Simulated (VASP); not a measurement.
Wanted: the native input for a VASP 6.6.1 run.

- Task: single point
- Functional: PBEsol
- Potentials or basis: VASP PAW PBE potentials, release 64 (Si, Hg)
- Cutoff: 400 eV
- k mesh: 8 × 8 × 6
- Occupations: methfessel-paxton, width 0.0116 eV
- Spin: no spin polarisation
- Dipole correction: no
- k mesh for the DOS: 12 × 12 × 9
- Occupations for the DOS: tetrahedron
- Further INCAR settings: ALGO = Normal; EDIFF = 1e-06; NBANDS = 17

Crystal: Si2Hg.

```
CELL_PARAMETERS angstrom
3.69418 0.00000 0.00000
-1.84709 3.19926 0.00000
0.00000 0.00000 4.29318
ATOMIC_POSITIONS crystal
Si 0.33330 0.66670 0.50000
Si 0.66660 0.33330 0.50000
Hg 0.00000 0.00000 0.00000
```

These files were run (other wordings do the same):

POSCAR

```
Si2Hg
1.0
    3.6941820000      0.0000000000      0.0000000000
   -1.8470910000      3.1992560000      0.0000000000
    0.0000000000      0.0000000000      4.2931770000
Si Hg
2 1
Direct
    0.3333000000      0.6667000000      0.5000000000
    0.6666000000      0.3333000000      0.5000000000
    0.0000000000      0.0000000000      0.0000000000
```

INCAR.step1

```
PREC = Accurate
ENCUT = 400
EDIFF = 1E-6
ISMEAR = 1
SIGMA = 0.0116
LREAL = F
LASPH = T
NELM = 120
ALGO = Normal
ISIF = 2
LWAVE = F
LCHARG = T
GGA = PS
NBANDS = 17
GGA_COMPAT = F
NEDOS = 2001
LORBIT = 11
```

KPOINTS.step1

```
regular mesh
0
Gamma
  8 8 6
```

INCAR.step2

```
PREC = Accurate
ENCUT = 400
EDIFF = 1E-6
ISMEAR = -5
SIGMA = 0.0116
LREAL = F
LASPH = T
NELM = 120
ALGO = Normal
ISIF = 2
LWAVE = F
LCHARG = F
GGA = PS
LORBIT = 11
NBANDS = 17
NEDOS = 1001
ICHARG = 11
GGA_COMPAT = F
```

KPOINTS.step2

```
regular mesh
0
Gamma
  12 12 9
```

Potentials or basis: VASP PAW PBE potentials, release 64 (Si, Hg).

Launch:

```bash
$ cat potpaw_PBE.64/Si/POTCAR potpaw_PBE.64/Hg/POTCAR > POTCAR
$ cp INCAR.step1 INCAR
$ cp KPOINTS.step1 KPOINTS
$ mpirun -np 1 vasp_std > vasp.out
$ cp INCAR.step2 INCAR
$ cp KPOINTS.step2 KPOINTS
$ mpirun -np 1 vasp_std > vasp.out
```

Results of the run:

```
Valence electrons inside the program's atomic spheres : Si 1.79; Hg 10.56
```

Run time: 89 s on 1 thread of Intel(R) Xeon(R) Processor (Emerald Rapids) (shared host), peak memory 0.23 GiB.
